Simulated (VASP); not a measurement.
Write the native input for VASP 6.6.1 that does the following.

```
Task                   : single point
Functional             : PBE
Potentials or basis    : VASP PAW PBE potentials, release 64 (Ac, As)
Cutoff                 : 500 eV
k mesh                 : 8 × 8 × 8
Occupations            : gaussian, width 0.05 eV
Spin                   : no spin polarisation
Dipole correction      : no
Further INCAR settings : ALGO = Normal; EDIFF = 1e-06; NBANDS = 15
```

The structure of AcAs lies in POSCAR:

```
AcAs
1.0
    0.0000000000      3.5689457034      3.5689457034
    3.5689457034      0.0000000000      3.5689457034
    3.5689457034      3.5689457034      0.0000000000
Ac As
1 1
Direct
    0.0000000000      0.0000000000      0.0000000000
    0.2500000000      0.2500000000      0.2500000000
```

One way to write it, as run:

INCAR

```
ALGO = Normal ; EDIFF = 1E-6
ENCUT = 500 ; GGA = PE
GGA_COMPAT = F ; ISIF = 2
ISMEAR = 0 ; LASPH = T
LCHARG = F ; LMAXMIX = 6
LREAL = F ; LWAVE = F
NBANDS = 15 ; NELM = 200
PREC = Accurate ; SIGMA = 0.05
```

KPOINTS

```
k-points
0
Gamma
  8 8 8
```

Potentials or basis: VASP PAW PBE potentials, release 64 (Ac, As).

Command:

```console
$ cat potpaw_PBE.64/Ac/POTCAR potpaw_PBE.64/As/POTCAR > POTCAR
$ mpirun -np 1 vasp_std > vasp.out
```

It gave:

```yaml
Pressure: -1.3 GPa
Band_gap_on_the_k_mesh: 1.07 eV (least direct gap 1.49 eV)
```

Caveat: spin-orbit coupling is left out, which moves the levels of the heavy elements.

Run time: 66 s on 1 thread of Intel Xeon 8259CL, on a shared host, peak memory 0.27 GiB.
